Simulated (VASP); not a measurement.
InPd: single point with r2SCAN

Crystal: InPd.

```xyz
2
Lattice="3.2719 0.0000 0.0000 0.0000 3.2719 0.0000 0.0000 0.0000 3.2719" Properties=species:S:1:pos:R:3 pbc="T T T"
In    0.0000    0.0000    0.0000
Pd    1.6359    1.6359    1.6359
```

| Property | Result |
| --- | --- |
| Program | VASP 6.6.1 |
| Task | single point |
| Functional | r2SCAN |
| Potentials or basis | VASP PAW PBE potentials, release 64 (In_d, Pd) |
| Cutoff | 550 eV |
| k mesh | 10 × 10 × 10 |
| Occupations | gaussian, width 0.05 eV |
| Spin | no spin polarisation |

- Pressure: 0.2 GPa
- Band gap on the k mesh: zero (an odd number of electrons rules out a gap without spin polarisation)

Levels at points of the mesh, in eV from the Fermi level:
```tsv
k point	band 7	band 8	band 9	band 10	band 11	band 12	band 13	band 14	band 15	band 16
(0.00, 0.00, 0.00)	-4.18	-4.18	-2.56	-2.56	-2.56	4.33	4.33	4.33	9.95	10.72
(0.50, 0.00, 0.00)	-6.44	-4.15	-3.58	-3.58	-2.64	-1.36	9.93	9.93	10.03	11.03
(0.50, 0.50, 0.00)	-3.84	-3.00	-3.00	-2.60	-2.60	-1.99	1.45	2.44	9.93	11.76
(0.50, 0.50, 0.50)	-5.28	-5.28	-1.95	-1.95	0.07	3.78	3.78	3.78	4.41	4.41
```

Run time: 2.5 min on 1 thread of AMD EPYC (Zen 4), on a shared host, peak memory 0.17 GiB.

Caveat: the PAW data sets were made with another functional, which shifts forces and pressure a little; spin-orbit coupling is left out, which moves the levels of the heavy elements.
